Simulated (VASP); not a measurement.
# GdN (P4/mmm) in VASP: relaxation of cell and atoms with PBE

Aim: the relaxation of cell and atoms of GdN with PBE.

Program: VASP 6.6.1. These are calculated values, not measurements. Logs are shortened: lines on timing, memory, paths and dates and some standing lists are left out, and cuts for length are marked.

## 1. The cell of the first run

Symmetry: P4/mmm, No. 123, tetragonal system. Conventional cell: a = 3.187 Å, b = 3.187 Å, c = 3.944 Å, α = 90.00°, β = 90.00°, γ = 90.00°. Within 4.0 Å of Gd (site symmetry 4/mmm) lie 8 N at 2.99 Å and 6 Gd at 3.19 to 3.94 Å. Within 4.0 Å of N (site symmetry 4/mmm) lie 8 Gd at 2.99 Å and 6 N at 3.19 to 3.94 Å.

The cell was generated, and may not be a known phase.

## 2. Relaxation of cell and atoms, PBE, collinear spin, ferromagnetic start

INCAR

```
SYSTEM = GdN
PREC     = Accurate       ! precision mode
ENCUT    = 800            ! plane-wave cutoff, eV
EDIFF    = 1E-7           ! SCF threshold, eV
ISMEAR   = 0              ! smearing method
SIGMA    = 0.1            ! smearing width, eV
LREAL    = .FALSE.        ! projectors in reciprocal space
LASPH    = .TRUE.         ! aspherical terms in the spheres
NELM     = 300            ! most SCF steps
ALGO     = All            ! electronic algorithm
ISIF     = 3              ! what is computed and relaxed
LWAVE    = .FALSE.        ! write WAVECAR
LCHARG   = .FALSE.        ! write CHGCAR
ISPIN    = 2              ! spin polarisation
MAGMOM   = 7 0            ! initial moments
LORBIT   = 11             ! projections on sites
LMAXMIX  = 6              ! l up to which the mixer works
GGA      = PE             ! functional
IBRION   = 2              ! ionic algorithm
NSW      = 90             ! ionic steps
EDIFFG   = -0.04          ! ionic threshold
GGA_COMPAT= .FALSE.      
NELMIN   = 4            
ISEARCH  = 1            
KPAR     = 4
```

KPOINTS

```
Automatic mesh
0
G
  6 6 4
  0 0 0
```

POSCAR

```
GdN
1.0
    3.1870015900      0.0000000000      0.0000000000
    0.0000000000      3.1870015900      0.0000000000
    0.0000000000      0.0000000000      3.9439603200
Gd N
1 1
Direct
    0.0000000000      0.0000000000      0.0000000000
    0.5000000000      0.5000000000      0.5000000000
```

Potentials or basis: VASP PAW PBE potentials, release 64 (Gd, N).

Launch:

```
cat potpaw_PBE.64/Gd/POTCAR potpaw_PBE.64/N/POTCAR > POTCAR
mpirun -np 4 vasp_std > vasp.out
```

OUTCAR:

```text
SYSTEM = GdN
   PREC = Accurate
   ENCUT = 800
   EDIFF = 1E-7
   ISMEAR = 0
   LREAL = .FALSE.
   LASPH = .TRUE.
   NELM = 300
   ISIF = 3
   ISPIN = 2
   LORBIT = 11
   GGA = PE
   IBRION = 2
   NSW = 90
   EDIFFG = -0.04
   NELMIN = 4

 ion  position               nearest neighbor table
   1  0.000  0.000  0.000-
   2  0.500  0.500  0.500-

  LATTYP: Found a simple tetragonal cell.
 ALAT       =     3.1870015900
 C/A-ratio  =     1.2375143873

  Lattice vectors:

 A1 = (   3.1870015900,   0.0000000000,   0.0000000000)
 A2 = (   0.0000000000,   3.1870015900,   0.0000000000)
 A3 = (   0.0000000000,   0.0000000000,   3.9439603200)

Analysis of symmetry for initial positions (statically):
=====================================================================
 Subroutine PRICEL returns:
 Original cell was already a primitive cell.

 Routine SETGRP: Setting up the symmetry group for a
 simple tetragonal supercell.

 Subroutine GETGRP returns: Found 16 space group operations
 (whereof 16 operations were pure point group operations)
 out of a pool of 16 trial point group operations.

The static configuration has the point symmetry D_4h.

Analysis of symmetry for dynamics (positions and initial velocities):
=====================================================================
 Subroutine PRICEL returns:
 Original cell was already a primitive cell.

 Routine SETGRP: Setting up the symmetry group for a
 simple tetragonal supercell.

 Subroutine GETGRP returns: Found 16 space group operations
 (whereof 16 operations were pure point group operations)
 out of a pool of 16 trial point group operations.

The dynamic configuration has the point symmetry D_4h.

Analysis of structural, dynamic, and magnetic symmetry:
=====================================================================
 Subroutine PRICEL returns:
 Original cell was already a primitive cell.

 Routine SETGRP: Setting up the symmetry group for a
 simple tetragonal supercell.

 Subroutine GETGRP returns: Found 16 space group operations
 (whereof 16 operations were pure point group operations)
 out of a pool of 16 trial point group operations.

The overall configuration has the point symmetry D_4h.

 Subroutine INISYM returns: Found 16 space group operations
 (whereof 16 operations are pure point group operations),
 and found     1 'primitive' translations

----------------------------------------------------------------------------------------

                                     Primitive cell

  volume of cell :      40.0587

  direct lattice vectors                    reciprocal lattice vectors
     3.187001590  0.000000000  0.000000000     0.313774553  0.000000000  0.000000000
     0.000000000  3.187001590  0.000000000     0.000000000  0.313774553  0.000000000
     0.000000000  0.000000000  3.943960320     0.000000000  0.000000000  0.253552247

  length of vectors
     3.187001590  3.187001590  3.943960320     0.313774553  0.313774553  0.253552247

  position of ions in fractional coordinates (direct lattice)
     0.000000000  0.000000000  0.000000000
     0.500000000  0.500000000  0.500000000

  ion indices of the primitive-cell ions
   primitive index   ion index
                 1           1
                 2           2

----------------------------------------------------------------------------------------

 KPOINTS: Automatic mesh

Automatic generation of k-mesh.
 Grid dimensions read from file:
 generate k-points for:    6    6    4

 Generating k-lattice:

  Cartesian coordinates                     Fractional coordinates (reciprocal lattice)
     0.052295759  0.000000000  0.000000000     0.166666667  0.000000000  0.000000000
     0.000000000  0.052295759  0.000000000     0.000000000  0.166666667  0.000000000
     0.000000000  0.000000000  0.063388062     0.000000000  0.000000000  0.250000000

  Length of vectors
     0.052295759  0.052295759  0.063388062

  Shift w.r.t. Gamma in fractional coordinates (k-lattice)
     0.000000000  0.000000000  0.000000000

 Subroutine IBZKPT returns following result:
 ===========================================

 Found     30 irreducible k-points:

 Following reciprocal coordinates:
            Coordinates               Weight
  0.000000  0.000000  0.000000      1.000000
  0.166667  0.000000  0.000000      4.000000
  0.333333  0.000000  0.000000      4.000000
  0.500000  0.000000  0.000000      2.000000
  0.166667  0.166667  0.000000      4.000000
  0.333333  0.166667  0.000000      8.000000
[... 16 lines left out ...]
  0.333333  0.000000  0.500000      4.000000
  0.500000  0.000000  0.500000      2.000000
 [... further k-points ...]
   k-points           NKPTS =     30   k-points in BZ     NKDIM =     30   number of bands    NBANDS=     19
   number of dos      NEDOS =    301   number of ions     NIONS =      2
   total plane-waves  NPLWV =  32400
   dimension x,y,z NGX =    30 NGY =   30 NGZ =   36
   dimension x,y,z NGXF=    60 NGYF=   60 NGZF=   72
   ions per type =               1   1
   NGX,Y,Z   is equivalent  to a cutoff of  15.65, 15.65, 15.17 a.u.
   NGXF,Y,Z  is equivalent  to a cutoff of  31.30, 31.30, 30.35 a.u.
 SYSTEM =  GdN
   PREC   = accura    normal or accurate (medium, high low for compatibility)
   ISTART =      0    job   : 0-new  1-cont  2-samecut
   ICHARG =      2    charge: 1-file 2-atom 10-const
   ISPIN  =      2    spin polarized calculation?
   LNONCOLLINEAR =      F non collinear calculations
   LSORBIT =      F    spin-orbit coupling
   LASPH  =      T    aspherical Exc in radial PAW
   ENCUT  =  800.0 eV  58.80 Ry    7.67 a.u.   7.35  7.35  9.10*2*pi/ulx,y,z
   NELM   =    300;   NELMIN=  4; NELMDL= -5     # of ELM steps
   EDIFF  = 0.1E-06   stopping-criterion for ELM
   LREAL  =      F    real-space projection
   EDIFFG = -.4E-01   stopping-criterion for IOM
   NSW    =     90    number of steps for IOM
   IBRION =      2    ionic relax: 0-MD 1-quasi-New 2-CG
   NFREE  =      1    steps in history (QN), initial steepest desc. (CG)
   ISIF   =      3    stress and relaxation
   ISYM   =      2    0-nonsym 1-usesym 2-fastsym
   POTIM  = 0.5000    time-step for ionic-motion
   TEBEG  =    0.0;   TEEND  =   0.0 temperature during run
   PSTRESS=    0.0 pullay stress
   NELECT =      23.0000    total number of electrons
   NUPDOWN=      -1.0000    fix difference up-down
   EMIN   =  10.00;   EMAX   =-10.00  energy-range for DOS
   EFERMI =   0.00;   METHOD = LEGACY
   ISMEAR =     0;   SIGMA  =   0.10  broadening in eV -4-tet -1-fermi 0-gaus
   EFERMI_NEDOS =   21; number of points for ismear=-14 and -15
   IALGO  =     58    algorithm
   IMIX   =      4    mixing-type and parameters
     AMIX     =   0.40;   BMIX     =  1.00
     AMIX_MAG =   1.60;   BMIX_MAG =  1.00
  volume/ion in A,a.u.               =      20.03       135.16
  Fermi-wavevector in a.u.,A,eV,Ry     =   1.360667  2.571287 25.190014  1.851414
  Thomas-Fermi vector in A             =   2.487309
   LORBIT       =     11    0 simple, 1 ext, 2 COOP (PROOUT), +10 PAW based schemes
   GGA     = PE    functional components
   LHFCALC =     F    Hartree Fock is set to
   AEXX    =    0.0000 exact exchange contribution
   IVDW    =     0    specifies the selected vdW correction
   LEPSILON=     F    determine dielectric tensor
   LRPA    =     F    only Hartree local field effects (RPA)
 conjugate gradient relaxation of ions
 spin polarized calculation
 Gauss-broadening in eV      SIGMA  =   0.10
  energy-cutoff  :      800.00
  volume of cell :       40.06
 maximum number of plane-waves:      2090
 NGX is ok and might be reduce to    30

--------------------------------------- Ionic step        1  -------------------------------------------

 number of electron      22.9999999 magnetization       6.9864057

 Free energy of the ion-electron system (eV)
  ---------------------------------------------------
  ext. energy  EPLUGINS =         0.00000000
  ---------------------------------------------------
  free energy    TOTEN  =       -19.57053309 eV

  energy without entropy =      -19.56766650  energy(sigma->0) =      -19.56909980

------------------------ aborting loop because EDIFF is reached ----------------------------------------

  FORCE on cell =-STRESS in cart. coord.  units (eV):
  Direction    XX          YY          ZZ          XY          YZ          ZX
  --------------------------------------------------------------------------------------
  -------------------------------------------------------------------------------------
  Total       -1.8111742     -1.8111742    -11.7304798      0.0000000      0.0000000      0.0000000
  in kB      -72.4392119    -72.4392119   -469.1689489      0.0000000      0.0000000      0.0000000
  external PRESSURE =    -204.6824576 kB  Pullay stress =       0.0000000 kB
[... 239 lines left out ...]
  energy  without entropy=      -21.5846184184  energy(sigma->0) =      -21.58622390

--------------------------------------- Ionic step        8  -------------------------------------------

 number of electron      23.0000000 magnetization      -6.9876773

 Free energy of the ion-electron system (eV)
  ---------------------------------------------------
  ext. energy  EPLUGINS =         0.00000000
  ---------------------------------------------------
  free energy    TOTEN  =       -21.58855801 eV

  energy without entropy =      -21.58524090  energy(sigma->0) =      -21.58689946

 E-fermi :   4.9796     XC(G=0): -12.2513

 val. band max:        4.9336572051   @ k =   0.1667   0.0000   0.0000
 cond. band min:       4.9809084937   @ k =   0.0000   0.0000   0.0000
 fundamental gap:      0.0472512886
 Fermi energy:         4.9795576039

 spin component 1

 k-point     1 :       0.0000    0.0000    0.0000
  band No.  band energies     occupation
      1     -36.5786      1.00000
      2     -14.0280      1.00000
      3     -14.0280      1.00000
      4     -14.0166      1.00000
      5      -8.4875      1.00000
      6       4.6537      1.00000
[... 11 lines left out ...]
     18      10.1743      0.00000
     19      13.5945      0.00000
[... 489 lines left out ...]
      3     -15.6416      1.00000
      4     -13.6098      1.00000
      5      -7.6332      1.00000
      6       3.1110      1.00000
[... 11 lines left out ...]
     18      10.1778      0.00000
     19      10.1819      0.00000

 [... further k-points ...]

 spin component 2

 k-point     1 :       0.0000    0.0000    0.0000
  band No.  band energies     occupation
      1     -39.6523      1.00000
      2     -16.2941      1.00000
      3     -16.2941      1.00000
      4     -16.2863      1.00000
      5      -8.5293      1.00000
      6       1.0718      1.00000
[... 11 lines left out ...]
     18       9.3294      0.00000
     19      12.3517      0.00000
[... 489 lines left out ...]
      3     -17.7094      1.00000
      4     -15.9510      1.00000
      5      -7.5767      1.00000
      6       0.8188      1.00000
[... 11 lines left out ...]
     18       9.1919      0.00000
     19       9.1925      0.00000

 [... further k-points ...]

------------------------ aborting loop because EDIFF is reached ----------------------------------------

  FORCE on cell =-STRESS in cart. coord.  units (eV):
  Direction    XX          YY          ZZ          XY          YZ          ZX
  --------------------------------------------------------------------------------------
  -------------------------------------------------------------------------------------
  Total       -0.0347805     -0.0347805     -0.0707631      0.0000000      0.0000000      0.0000000
  in kB       -1.9917465     -1.9917465     -4.0523330      0.0000000      0.0000000      0.0000000
  external PRESSURE =      -2.6786087 kB  Pullay stress =       0.0000000 kB
[... 17 lines left out ...]
  FREE ENERGIE OF THE ION-ELECTRON SYSTEM (eV)
  ---------------------------------------------------
  free  energy   TOTEN  =       -21.5885580139 eV

  energy  without entropy=      -21.5852408070  energy(sigma->0) =      -21.58689941

 reached required accuracy - stopping structural energy minimisation

 total charge

# of ion       s       p       d       f       tot
--------------------------------------------------
    1        2.037   5.630   0.557   7.063  15.287
    2        1.241   2.322   0.000   0.000   3.563
--------------------------------------------------
tot          3.278   7.952   0.557   7.063  18.851

 magnetization (x)

# of ion       s       p       d       f       tot
--------------------------------------------------
    1        0.001   0.073  -0.116  -6.744  -6.786
    2        0.001   0.055   0.000   0.000   0.056
--------------------------------------------------
tot          0.002   0.129  -0.116  -6.744  -6.729
```

It took 28 min on 4 MPI ranks of Intel Xeon Platinum 8259CL at 2.50GHz (Skylake/Cascade Lake), shared host; peak memory 0.35 GiB.

What came out:

```
Free energy                                           : -21.5886 eV
Relaxed volume                                        : 13.99 Å³/atom
Relaxed cell                                          : a = 3.036 Å, b = 3.036 Å, c = 3.035 Å, α = 90.00°, β = 90.00°, γ = 90.00°
Space group after relaxing (to 0.1 Å)                 : Pm-3m (No. 221)
Energy gained by relaxing                             : 1009.0 meV/atom
Ionic steps                                           : 8
Pressure after relaxing                               : -0.3 GPa
Band gap on the k mesh                                : zero (filled and empty bands overlap)
Net moment                                            : -6.99 μB per cell
Site moments                                          : Gd -6.79; N +0.06 μB
Valence electrons inside the program's atomic spheres : Gd 15.29; N 3.56
```

The path:
| step | energy change (eV) | largest force (eV/Å) | pressure (GPa) | volume (Å³) |
| --- | --- | --- | --- | --- |
| 1 | 0.0000 | 0.0000 | -20.47 | 40.06 |
| 2 | -1.8736 | 0.0000 | 9.80 | 26.27 |
| 3 | -2.0064 | 0.0000 | -1.09 | 28.13 |
| 4 | -2.0082 | 0.0000 | -3.22 | 28.59 |
| 5 | -2.0087 | 0.0000 | -2.21 | 28.37 |
| 6 | -2.0143 | 0.0000 | 2.52 | 27.45 |
| 7 | -2.0173 | 0.0000 | 0.64 | 27.80 |
| 8 | -2.0180 | 0.0000 | -0.27 | 27.98 |

Final structure:
```
Gd N
1.0
     3.03624    0.00000    0.00000
     0.00000    3.03624    0.00000
     0.00000    0.00000    3.03487
Gd N
1 1
Direct
  0.00000 0.00000 0.00000
  0.50000 0.50000 0.50000
```

Levels at points of the mesh, in eV from the Fermi level:
Spin up:
| k point | band 4 | band 5 | band 6 | band 7 | band 8 | band 9 | band 10 | band 11 | band 12 | band 13 |
| --- | --- | --- | --- | --- | --- | --- | --- | --- | --- | --- |
| (0.00, 0.00, 0.00) | -19.00 | -13.47 | -0.33 | -0.32 | -0.32 | 0.00 | 0.02 | 1.41 | 1.41 | 1.41 |
| (0.50, 0.00, 0.00) | -18.76 | -11.54 | -4.52 | -1.13 | -1.13 | 1.08 | 1.24 | 1.24 | 1.45 | 1.45 |
| (0.50, 0.50, 0.00) | -18.58 | -12.62 | -1.86 | -1.86 | -0.44 | 1.37 | 1.37 | 1.60 | 1.70 | 1.70 |
| (0.00, 0.00, 0.50) | -18.78 | -11.54 | -4.53 | -1.13 | -1.13 | 1.08 | 1.23 | 1.24 | 1.45 | 1.45 |
| (0.50, 0.00, 0.50) | -18.59 | -12.61 | -1.87 | -1.86 | -0.44 | 1.37 | 1.37 | 1.57 | 1.70 | 1.70 |
| (0.50, 0.50, 0.50) | -20.27 | -11.63 | -4.55 | -4.54 | -4.54 | 1.40 | 1.40 | 1.40 | 1.67 | 1.70 |
Spin down:
```tsv
k point	band 11	band 12	band 13	band 14	band 15	band 16	band 17	band 18	band 19
(0.00, 0.00, 0.00)	-3.89	-3.67	-0.97	-0.96	0.34	0.34	0.35	4.35	7.37
(0.50, 0.00, 0.00)	-3.72	-3.68	-3.67	-1.25	-1.24	0.12	6.17	7.53	7.54
(0.50, 0.50, 0.00)	-3.69	-3.66	-1.60	-1.60	0.49	0.68	2.94	4.22	4.22
(0.00, 0.00, 0.50)	-3.72	-3.67	-3.67	-1.25	-1.25	0.13	6.18	7.53	7.53
(0.50, 0.00, 0.50)	-3.69	-3.66	-1.60	-1.60	0.50	0.67	2.94	4.21	4.21
(0.50, 0.50, 0.50)	-3.88	-3.72	-3.72	-3.72	-3.59	7.86	7.86	7.87	10.45
```

Caveat: the k points lie up to 0.52 Å⁻¹ apart in the final cell, too coarse for converged energies and pressures of a metal; the volume moved by over 15 % at a fixed basis, so the end points are rough; spin-orbit coupling is left out, which moves the levels of the heavy elements; a cell with one magnetic atom can't hold antiferromagnetic order, which such compounds often take; semilocal functionals describe open f shells poorly, which spoils levels, moments and volumes. The state reached can hang on the start; a lower one may exist.

The gap in the log of VASP goes by the Fermi energy; the results here count the filled bands.